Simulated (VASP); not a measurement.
# Ga2O3 (R-3c) in VASP: a series of runs, part 2 of 2

VASP 6.6.1.

### Step 3. Single point, PBE

This run uses another cell than the first one, of 10.06 Å³/atom.

Input file INCAR:

```
SYSTEM = Ga2O3
  PREC = Accurate
  ENCUT = 600
  EDIFF = 1E-6
  ISMEAR = 0
  SIGMA = 0.02
  LREAL = .False.
  LASPH = .True.
  NELM = 120
  ALGO = Normal
  ISIF = 2
  LWAVE = .False.
  LCHARG = .False.
  GGA = PE
  NBANDS = 55
  GGA_COMPAT = .False.
```

Input file KPOINTS:

```
regular mesh
0
Gamma
  6 6 6
  0 0 0
```

Input file POSCAR:

```
Ga2O3
1.0
    2.5289757152      1.4601048268      4.5413217472
   -2.5289757152      1.4601048268      4.5413217472
    0.0000000000     -2.9202096030      4.5413217635
Ga O
4 6
Direct
    0.3558414578      0.3558414578      0.3558414578
    0.1441585422      0.1441585422      0.1441585422
    0.6441585422      0.6441585422      0.6441585422
    0.8558414578      0.8558414578      0.8558414578
    0.5531021181      0.9468978819      0.2500000000
    0.2500000000      0.5531021181      0.9468978819
    0.9468978819      0.2500000000      0.5531021181
    0.4468978819      0.0531021181      0.7500000000
    0.7500000000      0.4468978819      0.0531021181
    0.0531021181      0.7500000000      0.4468978819
```

Potentials or basis: VASP PAW PBE potentials, release 64 (Ga_d, O).

The run is started by

```
$ cat potpaw_PBE.64/Ga_d/POTCAR potpaw_PBE.64/O/POTCAR > POTCAR
$ mpirun -np 1 vasp_std > vasp.out
```

OUTCAR:

```text
SYSTEM = Ga2O3
   PREC = Accurate
   ENCUT = 600
   EDIFF = 1E-6
   ISMEAR = 0
   LREAL = .False.
   LASPH = .True.
   NELM = 120
   ISIF = 2
   GGA = PE

 ion  position               nearest neighbor table
   1  0.356  0.356  0.356-   9 1.95   8 1.95  10 1.95   7 2.10   6 2.10   5 2.10   2 2.88
   2  0.144  0.144  0.144-  10 1.95   8 1.95   9 1.95   6 2.10   7 2.10   5 2.10   1 2.88
   3  0.644  0.644  0.644-   6 1.95   5 1.95   7 1.95  10 2.10   9 2.10   8 2.10   4 2.88
   4  0.856  0.856  0.856-   7 1.95   5 1.95   6 1.95   9 2.10  10 2.10   8 2.10   3 2.88
   5  0.553  0.947  0.250-   3 1.95   4 1.95   1 2.10   2 2.10
   6  0.250  0.553  0.947-   3 1.95   4 1.95   2 2.10   1 2.10
   7  0.947  0.250  0.553-   4 1.95   3 1.95   1 2.10   2 2.10
   8  0.447  0.053  0.750-   1 1.95   2 1.95   3 2.10   4 2.10
   9  0.750  0.447  0.053-   1 1.95   2 1.95   4 2.10   3 2.10
  10  0.053  0.750  0.447-   2 1.95   1 1.95   3 2.10   4 2.10

  LATTYP: Found a trigonal (rhomboedric) cell.
 ALAT       =     5.3991876690
 COS(alpha) =     0.5612041948

  Lattice vectors:

[... 206 lines left out ...]
      1     -14.5799      2.00000
      2     -12.7214      2.00000
      3     -12.7214      2.00000
      4     -12.6979      2.00000
      5     -12.6792      2.00000
      6     -12.6792      2.00000
[... 1381 lines left out ...]
     54      15.8534      0.00000
     55      16.1428      0.00000

 [... further k-points ...]

------------------------ aborting loop because EDIFF is reached ----------------------------------------

  FORCE on cell =-STRESS in cart. coord.  units (eV):
  Direction    XX          YY          ZZ          XY          YZ          ZX
  --------------------------------------------------------------------------------------
  -------------------------------------------------------------------------------------
  Total        0.4470658      0.4470658      0.3737516     -0.0000000     -0.0000000      0.0000000
  in kB        7.1190134      7.1190134      5.9515687     -0.0000000     -0.0000000      0.0000000
  external PRESSURE =       6.7298651 kB  Pullay stress =       0.0000000 kB

 VOLUME and BASIS-vectors are now :
 -----------------------------------------------------------------------------
  energy-cutoff  :      600.00
  volume of cell :      100.61
      direct lattice vectors                 reciprocal lattice vectors
     2.528975715  1.460104827  4.541321747     0.197708502  0.114147057  0.073400069
    -2.528975715  1.460104827  4.541321747    -0.197708502  0.114147057  0.073400069
     0.000000000 -2.920209603  4.541321764     0.000000000 -0.228294113  0.073400071

 POSITION                                       TOTAL-FORCE (eV/Angst)
 -----------------------------------------------------------------------------------
      0.00000      0.00000      4.84797         0.000000      0.000000      0.012194
      0.00000      0.00000      1.96401         0.000000     -0.000000     -0.012194
      0.00000      0.00000      8.77599         0.000000     -0.000000     -0.012194
      0.00000      0.00000     11.65995         0.000000      0.000000      0.012194
     -0.99590      1.46010      7.94731         0.001764     -0.000000      0.000000
     -0.76654     -1.59253      7.94731        -0.000882      0.001527     -0.000000
      1.76244      0.13242      7.94731        -0.000882     -0.001527      0.000000
      0.99590     -1.46010      5.67665        -0.001764     -0.000000     -0.000000
      0.76654      1.59253      5.67665         0.000882     -0.001527      0.000000
     -1.76244     -0.13242      5.67665         0.000882      0.001527     -0.000000
 -----------------------------------------------------------------------------------
    total drift:                                0.000000      0.000000      0.000000

  FREE ENERGIE OF THE ION-ELECTRON SYSTEM (eV)
  ---------------------------------------------------
  free  energy   TOTEN  =       -59.4083143213 eV

  energy  without entropy=      -59.4083143213  energy(sigma->0) =      -59.40831432
```

OSZICAR:

```text
N       E                     dE             d eps       ncg     rms          rms(c)
DAV:   1     0.127029010276E+04    0.12703E+04   -0.43369E+04  4283   0.325E+03
DAV:   2     0.220405088982E+03   -0.10499E+04   -0.98398E+03  3568   0.876E+02
DAV:   3    -0.452718699559E+02   -0.26568E+03   -0.25785E+03  4074   0.277E+02
DAV:   4    -0.671045119315E+02   -0.21833E+02   -0.21573E+02  4338   0.845E+01
DAV:   5    -0.679230544693E+02   -0.81854E+00   -0.81691E+00  4676   0.167E+01    0.171E+01
DAV:   6    -0.593283952023E+02    0.85947E+01   -0.29055E+01  6289   0.581E+01    0.475E+00
DAV:   7    -0.594567717825E+02   -0.12838E+00   -0.27484E+00  3959   0.950E+00    0.326E+00
DAV:   8    -0.594382525104E+02    0.18519E-01   -0.48625E-01  5192   0.520E+00    0.130E+00
DAV:   9    -0.594071353044E+02    0.31117E-01   -0.17021E-01  5625   0.449E+00    0.196E-01
DAV:  10    -0.594081587777E+02   -0.10235E-02   -0.11378E-02  5017   0.102E+00    0.561E-02
DAV:  11    -0.594082973884E+02   -0.13861E-03   -0.14163E-03  4344   0.424E-01    0.258E-02
DAV:  12    -0.594083130445E+02   -0.15656E-04   -0.22247E-04  4350   0.126E-01    0.141E-02
DAV:  13    -0.594083147283E+02   -0.16837E-05   -0.24475E-05  4904   0.289E-02    0.404E-03
DAV:  14    -0.594083143213E+02    0.40698E-06   -0.21803E-06  3135   0.106E-02
   1 F= -.59408314E+02 E0= -.59408314E+02  d E =-.251677E-18
```

stdout:

```text
POSCAR found type information on POSCAR GaO
 POSCAR found :  2 types and      10 ions
 scaLAPACK will be used
 LDA part: xc-table for (Slater+PW92), standard interpolation
 POSCAR, INCAR and KPOINTS ok, starting setup
 FFT: planning ... GRIDC
 FFT: planning ... GRID_SOFT
 FFT: planning ... GRID
 WAVECAR not read
 entering main loop
```

It took 9.5 min on 1 thread of Oxide Virtual Turin-like, shared host; peak memory 0.36 GiB.

What came out:

```yaml
Free_energy: -59.4083 eV
Pressure: 0.7 GPa
Largest_force: 0.012 eV/Å
Band_gap_on_the_k_mesh: 2.39 eV (least direct gap 2.62 eV)
```

Forces in eV/Å, atoms in the order of the input:
```
Ga   0.000  0.000  0.012
Ga   0.000  0.000 -0.012
Ga   0.000  0.000 -0.012
Ga   0.000  0.000  0.012
O    0.002  0.000  0.000
O   -0.001  0.002  0.000
O   -0.001 -0.002  0.000
O   -0.002  0.000  0.000
O    0.001 -0.002  0.000
O    0.001  0.002  0.000
```

Stress tensor (GPa, compression positive):
```
0.71 0.00 0.00
0.00 0.71 0.00
0.00 0.00 0.60
```

A k mesh can miss the band edges.
